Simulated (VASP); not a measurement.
# LiNbO3 in VASP: further runs

The runs below take LiNbO3 through single point, with PBE, PBE0.

Program: VASP 6.6.1. These are calculated values, not measurements. Logs are shortened: lines on timing, memory, paths and dates and some standing lists are left out, and cuts for length are marked.

## (1) The cell of the first run

The typed cell holds 40 atoms: a = 5.550 Å, b = 11.101 Å, c = 11.101 Å, α = 55.75°, β = 55.75°, γ = 55.75°.

## (2) Single point, PBE

File INCAR:

```
  PREC = Accurate
  ENCUT = 880
  EDIFF = 1E-6
  ISMEAR = -1
  SIGMA = 0.01
  LREAL = Auto
  LASPH = T
  NELM = 120
  ALGO = Normal
  ISIF = 2
  LWAVE = F
  LCHARG = T
  GGA = PE
  LELF = T
  LVHAR = T
  NBANDS = 162
  GGA_COMPAT = F
  ISYM = -1
```

File KPOINTS:

```
explicit points
1
Reciprocal
  0.25000000   0.25000000   0.25000000 1
```

File POSCAR:

```
LiNbO3
1.0
    2.5949501352      1.4981951591      4.6722232478
   -5.1899002704      2.9963903182      9.3444464955
    0.0000000000     -5.9927806363      9.3444464955
Li Nb O
8 8 24
Direct
    0.7152210281      0.3600685521      0.3588387187
    0.2153584353      0.1099640009      0.1089458700
    0.7152309202      0.3598772822      0.8589303229
    0.2154846310      0.1098894899      0.6089351372
    0.7154991320      0.8601017828      0.3587571330
    0.2153465100      0.6099232310      0.1089540556
    0.7155040617      0.8600020655      0.8587055948
    0.2152912985      0.6099152469      0.6088198180
    0.9963636489      0.5007723721      0.4994322757
    0.4963832503      0.2505671212      0.2496316899
    0.9963658080      0.5007450537      0.9994483137
    0.4963907718      0.2505550308      0.7496191208
    0.9965153420      1.0007521102      0.4993860045
    0.4964943712      0.7505391821      0.2496274449
    0.9964888917      1.0007224673      0.9994528599
    0.4964932957      0.7505063861      0.7496434619
    0.2755588120      0.3219584328      0.4435471946
    0.6393138751      0.4451418097      0.1387867994
    0.8872972038      0.1400112132      0.3201882957
    0.3873431211      0.0712745734      0.3888641118
    0.7753919920      0.1947042536      0.0708479900
    0.1392999625      0.3898589756      0.1940669431
    0.2755003162      0.3218993016      0.9435860851
    0.6392889641      0.4451793729      0.6387511505
    0.8873043926      0.1399679221      0.8202095624
    0.3873404797      0.0712703597      0.8888459051
    0.7753939869      0.1947219483      0.5708145765
    0.1392629409      0.3899089323      0.6940804627
    0.2753872977      0.8219083182      0.4436052404
    0.6393100976      0.9451686324      0.1388265254
    0.8874575362      0.6399360868      0.3201325582
    0.3873675113      0.5712929466      0.3888700356
    0.7754577793      0.6946833383      0.0707960051
    0.1393599781      0.8899260831      0.1940312325
    0.2753688301      0.8218769313      0.9436225031
    0.6394163692      0.9451287358      0.6388243304
    0.8874049526      0.6399565287      0.8201447871
    0.3873878918      0.5712649730      0.8888846414
    0.7754943223      0.6946854684      0.5707600969
    0.1394553119      0.8899319321      0.6940178315
```

Potentials or basis: VASP PAW PBE potentials, release 64 (Li_sv, Nb_sv, O).

Run with:

```console
> cat potpaw_PBE.64/Li_sv/POTCAR potpaw_PBE.64/Nb_sv/POTCAR potpaw_PBE.64/O/POTCAR > POTCAR
> mpirun -np 1 vasp_std > vasp.out
```

OUTCAR:

```text
PREC = Accurate
   ENCUT = 880
   EDIFF = 1E-6
   ISMEAR = -1
   LREAL = Auto
   LASPH = T
   NELM = 120
   ISIF = 2
   GGA = PE
   ISYM = -1

 ion  position               nearest neighbor table
   1  0.715  0.360  0.359-  32 2.08  22 2.08  27 2.09  17 2.27  18 2.27  19 2.27
   2  0.215  0.110  0.109-  19 2.08  30 2.08  23 2.09  34 2.27  21 2.27  26 2.27
   3  0.715  0.360  0.859-  38 2.08  21 2.08  28 2.09  23 2.27  25 2.27  24 2.27
   4  0.215  0.110  0.609-  25 2.08  36 2.08  17 2.09  40 2.27  20 2.27  27 2.27
   5  0.715  0.860  0.359-  20 2.08  34 2.08  39 2.09  30 2.27  29 2.27  31 2.27
   6  0.215  0.610  0.109-  31 2.08  18 2.08  35 2.09  22 2.27  33 2.27  38 2.27
[... 8 lines left out ...]
  15  0.996  0.001  0.999-  30 1.89  25 1.89  35 1.89  21 2.15  34 2.16  26 2.16
  16  0.496  0.751  0.750-  40 1.88  38 1.89  39 1.89  35 2.15  36 2.16  37 2.16
  17  0.276  0.322  0.444-   9 1.89   4 2.09  10 2.15   1 2.27
  18  0.639  0.445  0.139-  11 1.88   6 2.08  10 2.16   1 2.27
  19  0.887  0.140  0.320-  13 1.89   2 2.08  10 2.16   1 2.27
  20  0.387  0.071  0.389-  10 1.89   5 2.08  13 2.16   4 2.27
  21  0.775  0.195  0.071-  10 1.89   3 2.08  15 2.15   2 2.27
  22  0.139  0.390  0.194-  10 1.88   1 2.08  11 2.16   6 2.27
[... 16 lines left out ...]
  39  0.775  0.695  0.571-  16 1.89   5 2.09   9 2.15   8 2.27
  40  0.139  0.890  0.694-  16 1.88   7 2.08  13 2.16   4 2.27

IMPORTANT INFORMATION: All symmetrisations will be switched off!
NOSYMM: (Re-)initialisation of all symmetry stuff for point group C_1.

----------------------------------------------------------------------------------------

                                     Primitive cell

  volume of cell :     435.9455

  direct lattice vectors                    reciprocal lattice vectors
     2.594950135  1.498195159  4.672223248     0.192681930  0.111244964  0.071343623
    -5.189900270  2.996390318  9.344446495    -0.096340965  0.055622482  0.035671811
     0.000000000 -5.992780636  9.344446495    -0.000000000 -0.111244964  0.035671811

  length of vectors
     5.550497727 11.100995454 11.100995454     0.233648626  0.116824313  0.116824313

  position of ions in fractional coordinates (direct lattice)
     0.715221028  0.360068552  0.358838719
     0.215358435  0.109964001  0.108945870
     0.715230920  0.359877282  0.858930323
     0.215484631  0.109889490  0.608935137
     0.715499132  0.860101783  0.358757133
     0.215346510  0.609923231  0.108954056
[... 32 lines left out ...]
     0.775494322  0.694685468  0.570760097
     0.139455312  0.889931932  0.694017831

  ion indices of the primitive-cell ions
   primitive index   ion index
                 1           1
                 2           2
                 3           3
                 4           4
                 5           5
                 6           6
[... 32 lines left out ...]
                39          39
                40          40

----------------------------------------------------------------------------------------

 KPOINTS: explicit points

Read explicit list of k-points.

 Found      1 k-points:

 Following reciprocal coordinates:
            Coordinates               Weight
  0.250000  0.250000  0.250000      1.000000
   k-points           NKPTS =      1   k-points in BZ     NKDIM =      1   number of bands    NBANDS=    162
   number of dos      NEDOS =    301   number of ions     NIONS =     40
   total plane-waves  NPLWV = 629856
   dimension x,y,z NGX =    54 NGY =  108 NGZ =  108
   dimension x,y,z NGXF=   108 NGYF=  216 NGZF=  216
   ions per type =               8   8  24
   NGX,Y,Z   is equivalent  to a cutoff of  16.17, 16.17, 16.17 a.u.
   NGXF,Y,Z  is equivalent  to a cutoff of  32.35, 32.35, 32.35 a.u.
 SYSTEM =  unknown system
   PREC   = accura    normal or accurate (medium, high low for compatibility)
   ISTART =      0    job   : 0-new  1-cont  2-samecut
   ICHARG =      2    charge: 1-file 2-atom 10-const
   ISPIN  =      1    spin polarized calculation?
   LNONCOLLINEAR =      F non collinear calculations
   LSORBIT =      F    spin-orbit coupling
   LASPH  =      T    aspherical Exc in radial PAW
   ENCUT  =  880.0 eV  64.68 Ry    8.04 a.u.  13.43 26.85 26.85*2*pi/ulx,y,z
   NELM   =    120;   NELMIN=  2; NELMDL= -5     # of ELM steps
   EDIFF  = 0.1E-05   stopping-criterion for ELM
   LREAL  =      T    real-space projection
   EDIFFG = 0.1E-04   stopping-criterion for IOM
   NSW    =      0    number of steps for IOM
   IBRION =     -1    ionic relax: 0-MD 1-quasi-New 2-CG
   NFREE  =      0    steps in history (QN), initial steepest desc. (CG)
   ISIF   =      2    stress and relaxation
   ISYM   =     -1    0-nonsym 1-usesym 2-fastsym
   POTIM  = 0.5000    time-step for ionic-motion
   TEBEG  =    0.0;   TEEND  =   0.0 temperature during run
   PSTRESS=    0.0 pullay stress
   NELECT =     272.0000    total number of electrons
   NUPDOWN=      -1.0000    fix difference up-down
   EMIN   =  10.00;   EMAX   =-10.00  energy-range for DOS
   EFERMI =   0.00;   METHOD = LEGACY
   ISMEAR =    -1;   SIGMA  =   0.01  broadening in eV -4-tet -1-fermi 0-gaus
   EFERMI_NEDOS =   21; number of points for ismear=-14 and -15
   IALGO  =     38    algorithm
   IMIX   =      4    mixing-type and parameters
     AMIX     =   0.40;   BMIX     =  1.00
     AMIX_MAG =   1.60;   BMIX_MAG =  1.00
  volume/ion in A,a.u.               =      10.90        73.55
  Fermi-wavevector in a.u.,A,eV,Ry     =   1.398901  2.643540 26.625577  1.956925
  Thomas-Fermi vector in A             =   2.522014
   LORBIT       =      0    0 simple, 1 ext, 2 COOP (PROOUT), +10 PAW based schemes
   GGA     = PE    functional components
   LHFCALC =     F    Hartree Fock is set to
   AEXX    =    0.0000 exact exchange contribution
   IVDW    =     0    specifies the selected vdW correction
   LEPSILON=     F    determine dielectric tensor
   LRPA    =     F    only Hartree local field effects (RPA)
 non-spin polarized calculation
  energy-cutoff  :      880.00
  volume of cell :      435.95
 maximum number of plane-waves:     25864
 NGX is ok and might be reduce to    54

 number of electron     272.0000004 magnetization

 Free energy of the ion-electron system (eV)
  ---------------------------------------------------
  ext. energy  EPLUGINS =         0.00000000
  ---------------------------------------------------
  free energy    TOTEN  =      -320.37119700 eV

  energy without entropy =     -320.37119700  energy(sigma->0) =     -320.37119700

 E-fermi :   3.6260     XC(G=0): -10.6660

 val. band max:        3.2621888889   @ k =   0.2500   0.2500   0.2500
 cond. band min:       6.9501004264   @ k =   0.2500   0.2500   0.2500
 fundamental gap:      3.6879115376
 Fermi energy:         3.6259611422

 k-point     1 :       0.2500    0.2500    0.2500
  band No.  band energies     occupation
      1     -50.9219      2.00000
      2     -50.9178      2.00000
      3     -50.9169      2.00000
      4     -50.9163      2.00000
      5     -50.9162      2.00000
      6     -50.9161      2.00000
[... 140 lines left out ...]
    147       7.8407      0.00000
    148       7.8409      0.00000
 [bands above 148 left out]

------------------------ aborting loop because EDIFF is reached ----------------------------------------

  FORCE on cell =-STRESS in cart. coord.  units (eV):
  Direction    XX          YY          ZZ          XY          YZ          ZX
  --------------------------------------------------------------------------------------
  -------------------------------------------------------------------------------------
  Total       -0.9275856     -0.8321303     -1.1609901     -0.0698960     -0.0241355     -0.0567198
  in kB       -3.4090418     -3.0582267     -4.2668448     -0.2568801     -0.0887024     -0.2084555
  external PRESSURE =      -3.5780378 kB  Pullay stress =       0.0000000 kB

 VOLUME and BASIS-vectors are now :
 -----------------------------------------------------------------------------
  energy-cutoff  :      880.00
  volume of cell :      435.95
      direct lattice vectors                 reciprocal lattice vectors
     2.594950135  1.498195159  4.672223248     0.192681930  0.111244964  0.071343623
    -5.189900270  2.996390318  9.344446495    -0.096340965  0.055622482  0.035671811
     0.000000000 -5.992780636  9.344446495    -0.000000000 -0.111244964  0.035671811

 POSITION                                       TOTAL-FORCE (eV/Angst)
 -----------------------------------------------------------------------------------
     -0.01276      0.00000     10.05946        -0.000041      0.000906      0.001644
     -0.01186     -0.00074      3.05179        -0.000196     -0.002508      0.000777
     -0.01174     -2.99749     14.73080         0.000649      0.001002      0.002028
     -0.01114     -2.99710      7.72381        -0.001472      0.000483      0.002951
     -2.60716      1.49921     14.73253        -0.004567      0.001562      0.001898
     -2.60663      1.49726      7.72366        -0.001980      0.000183      0.001709
[... 32 lines left out ...]
     -1.59298     -0.17705     15.44817         0.003881     -0.014591     -0.008198
     -4.25678     -1.28358     15.45270         0.005312      0.007037     -0.011880
 -----------------------------------------------------------------------------------
    total drift:                                0.003601      0.003447      0.044774

  FREE ENERGIE OF THE ION-ELECTRON SYSTEM (eV)
  ---------------------------------------------------
  free  energy   TOTEN  =      -320.3711970036 eV

  energy  without entropy=     -320.3711970036  energy(sigma->0) =     -320.37119700
```

Wall time 7 min (1 thread of Intel Xeon 6975P-C (Granite Rapids), shared host); peak memory 1.2 GiB.

What came out:

* Free energy: -320.3712 eV
* Pressure: -0.4 GPa
* Largest force: 0.034 eV/Å
* Band gap on the k mesh: 3.69 eV

Forces on the atoms (eV/Å):
```
Li   0.000  0.001  0.002
Li   0.000 -0.003  0.001
Li   0.001  0.001  0.002
Li  -0.001  0.000  0.003
Li  -0.005  0.002  0.002
Li  -0.002  0.000  0.002
Li   0.001  0.000  0.003
Li  -0.001 -0.007  0.003
Nb   0.003 -0.001  0.031
Nb   0.003 -0.006  0.031
Nb   0.006  0.009  0.030
Nb   0.004 -0.004  0.031
Nb  -0.002 -0.001  0.034
Nb   0.000  0.001  0.028
Nb   0.001  0.009  0.025
Nb   0.001  0.001  0.027
O   -0.008  0.008 -0.013
O    0.009  0.001 -0.009
O   -0.002 -0.009 -0.011
O   -0.011  0.002 -0.009
O    0.009 -0.009 -0.012
O    0.001  0.010 -0.011
O   -0.014  0.010 -0.009
O    0.012 -0.001 -0.010
O   -0.003 -0.011 -0.008
O   -0.012  0.001 -0.010
O    0.009 -0.011 -0.012
O    0.004  0.010 -0.013
O   -0.005  0.015 -0.013
O    0.012 -0.003 -0.011
O   -0.009 -0.007 -0.011
O   -0.012  0.003 -0.010
O    0.006 -0.014 -0.011
O    0.007  0.006 -0.009
O   -0.009  0.013 -0.010
O    0.012 -0.001 -0.010
O   -0.004 -0.011 -0.008
O   -0.012  0.001 -0.013
O    0.004 -0.015 -0.008
O    0.005  0.007 -0.012
```

Levels at points of the mesh, in eV from the valence-band top:
```tsv
k point	band 134	band 135	band 136	band 137	band 138	band 139
(0.25, 0.25, 0.25)	-0.06	-0.01	0.00	3.69	3.77	3.77
```

Caveat: a shifted mesh leaves out Γ, where band edges can lie.

## (3) Single point, PBE0

File POSCAR:

```
LiNbO3
1.0
    2.5949501400      1.4981951600      4.6722232500
   -5.1899002700      2.9963903200      9.3444465000
    0.0000000000     -5.9927806400      9.3444465000
Li Nb O
8 8 24
Direct
    0.7183944774      0.3591151939      0.3591773048
    0.2183944774      0.1091773048      0.1091151939
    0.7183944774      0.3591151939      0.8591773048
    0.2183944774      0.1091773048      0.6091151939
    0.7183944774      0.8591151939      0.3591773048
    0.2183944774      0.6091773048      0.1091151939
    0.7183944774      0.8591151939      0.8591773048
    0.2183944774      0.6091773048      0.6091151939
    0.9995007252      0.4999238467      0.4999463723
    0.4995007252      0.2499463723      0.2499238467
    0.9995007252      0.4999238467      0.9999463723
    0.4995007252      0.2499463723      0.7499238467
    0.9995007252      0.9999238467      0.4999463723
    0.4995007252      0.7499463723      0.2499238467
    0.9995007252      0.9999238467      0.9999463723
    0.4995007252      0.7499463723      0.7499238467
    0.2781273547      0.3212301472      0.4443343305
    0.6419951008      0.4446720787      0.1396066228
    0.8901673519      0.1394005408      0.3207785723
    0.3901673519      0.0707785723      0.3894005408
    0.7781273547      0.1943343305      0.0712301472
    0.1419951008      0.3896066228      0.1946720787
    0.2781273547      0.3212301472      0.9443343305
    0.6419951008      0.4446720787      0.6396066228
    0.8901673519      0.1394005408      0.8207785723
    0.3901673519      0.0707785723      0.8894005408
    0.7781273547      0.1943343305      0.5712301472
    0.1419951008      0.3896066228      0.6946720787
    0.2781273547      0.8212301472      0.4443343305
    0.6419951008      0.9446720787      0.1396066228
    0.8901673519      0.6394005408      0.3207785723
    0.3901673519      0.5707785723      0.3894005408
    0.7781273547      0.6943343305      0.0712301472
    0.1419951008      0.8896066228      0.1946720787
    0.2781273547      0.8212301472      0.9443343305
    0.6419951008      0.9446720787      0.6396066228
    0.8901673519      0.6394005408      0.8207785723
    0.3901673519      0.5707785723      0.8894005408
    0.7781273547      0.6943343305      0.5712301472
    0.1419951008      0.8896066228      0.6946720787
```

File INCAR.step1:

```
ALGO = Normal
EDIFF = 1E-5
ENCUT = 650
GGA = PE
GGA_COMPAT = F
ISIF = 2
ISMEAR = -1
ISYM = -1
LASPH = T
LCHARG = F
LREAL = Auto
LWAVE = T
NBANDS = 162
NELM = 120
PREC = Accurate
SIGMA = 0.01
```

File INCAR.step2:

```
AEXX = 0.25
ALGO = Normal
EDIFF = 1E-6
ENCUT = 650
GGA = PE
GGA_COMPAT = F
ISIF = 2
ISMEAR = -1
ISTART = 1
ISYM = -1
LASPH = T
LCHARG = F
LHFCALC = T
LREAL = Auto
LWAVE = F
NBANDS = 162
NELM = 120
PREC = Accurate
PRECFOCK = Fast
SIGMA = 0.01
```

KPOINTS is that of step 2.

Potentials or basis: VASP PAW PBE potentials, release 64 (Li_sv, Nb_sv, O).

Run with:

```console
> cat potpaw_PBE.64/Li_sv/POTCAR potpaw_PBE.64/Nb_sv/POTCAR potpaw_PBE.64/O/POTCAR > POTCAR
> cp INCAR.step1 INCAR
> mpirun -np 1 vasp_std > vasp.out
> cp INCAR.step2 INCAR
> mpirun -np 1 vasp_std > vasp.out
```

It took 16 min on 1 thread of Intel Xeon 6975P-C (Granite Rapids), shared host; peak memory 0.97 GiB.

The run converged. Its results:

| Quantity | Value |
| --- | --- |
| Free energy | -412.7906 eV |
| Pressure | -8.3 GPa |
| Largest force | 0.412 eV/Å |
| Band gap on the k mesh | 6.03 eV |

Forces in eV/Å, atoms in the order of the input:
```
Li  -0.005 -0.005 -0.001
Li  -0.006 -0.002 -0.001
Li  -0.005 -0.005 -0.001
Li  -0.006 -0.002 -0.001
Li  -0.005 -0.005 -0.001
Li  -0.006 -0.002 -0.001
Li  -0.005 -0.005 -0.001
Li  -0.006 -0.002 -0.001
Nb   0.021  0.011 -0.187
Nb   0.020  0.012 -0.187
Nb   0.021  0.011 -0.187
Nb   0.020  0.012 -0.187
Nb   0.021  0.011 -0.187
Nb   0.020  0.012 -0.187
Nb   0.021  0.011 -0.187
Nb   0.020  0.012 -0.187
O   -0.368  0.114  0.087
O    0.292  0.286  0.054
O    0.047 -0.384  0.047
O   -0.309  0.232  0.047
O   -0.085 -0.375  0.087
O    0.394  0.110  0.054
O   -0.368  0.114  0.087
O    0.292  0.286  0.054
O    0.047 -0.384  0.047
O   -0.309  0.232  0.047
O   -0.085 -0.375  0.087
O    0.394  0.110  0.054
O   -0.368  0.114  0.087
O    0.292  0.286  0.054
O    0.047 -0.384  0.047
O   -0.309  0.232  0.047
O   -0.085 -0.375  0.087
O    0.394  0.110  0.054
O   -0.368  0.114  0.087
O    0.292  0.286  0.054
O    0.047 -0.384  0.047
O   -0.309  0.232  0.047
O   -0.085 -0.375  0.087
O    0.394  0.110  0.054
```

Stress tensor (GPa, compression positive):
```
-8.56  0.10  0.07
 0.10 -8.68  0.04
 0.07  0.04 -7.56
```

Levels at points of the mesh, in eV from the valence-band top:
```tsv
k point	band 134	band 135	band 136	band 137	band 138	band 139
(0.25, 0.25, 0.25)	-0.08	0.00	0.00	6.03	6.11	6.11
```

Caveat: the cell stands under tension; the PAW data sets were made with another functional, which shifts forces and pressure a little; a shifted mesh leaves out Γ, where band edges can lie. A k mesh can miss the band edges.
